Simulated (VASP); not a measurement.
Ru: single point with revPBE

The system is Ru.

```
Ru
1.0
     4.86383    0.00000    0.00000
     0.00000    4.86383    0.00000
     0.00000    0.00000    4.86383
Ru
8
Cartesian
  0.0000 0.0000 4.8638
  2.4319 2.4319 2.4319
  1.2160 0.0000 2.4319
  3.6479 0.0000 2.4319
  2.4319 1.2160 4.8638
  2.4319 3.6479 4.8638
  4.8638 2.4319 1.2160
  4.8638 2.4319 3.6479
```

| Item | Value |
| --- | --- |
| Program | VASP 6.6.1 |
| Task | single point |
| Functional | revPBE |
| Potentials or basis | VASP PAW PBE potentials, release 64 (Ru_pv) |
| Cutoff | 520 eV |
| k mesh | 6 × 6 × 6 |
| Occupations | fermi-dirac, width 0.1 eV |
| Spin | no spin polarisation |

The pressure is -0.1 GPa and the band gap on the k mesh is zero (bands 56 and 57 overlap by 0.84 eV).

Levels at points of the mesh, in eV from the Fermi level:
```csv
k point,band 52,band 53,band 54,band 55,band 56,band 57,band 58,band 59,band 60,band 61
"(0.00, 0.00, 0.00)",-0.73,-0.62,-0.62,-0.62,-0.26,-0.26,0.29,0.29,0.94,0.94
"(0.50, 0.00, 0.00)",-1.29,-0.99,-0.99,-0.26,-0.26,0.36,0.36,0.49,0.49,0.59
"(0.50, 0.50, 0.00)",-0.65,-0.32,-0.21,-0.20,0.00,0.00,0.03,0.54,0.54,0.78
"(0.50, 0.50, 0.50)",-0.94,-0.94,-0.94,0.58,0.58,0.58,0.58,0.58,0.58,0.82
```

It took 2.9 min on 1 thread of Oxide Virtual Turin-like Processor (shared host), peak memory 0.22 GiB.

Caveat: the PAW data sets were made with another functional, which shifts forces and pressure a little.
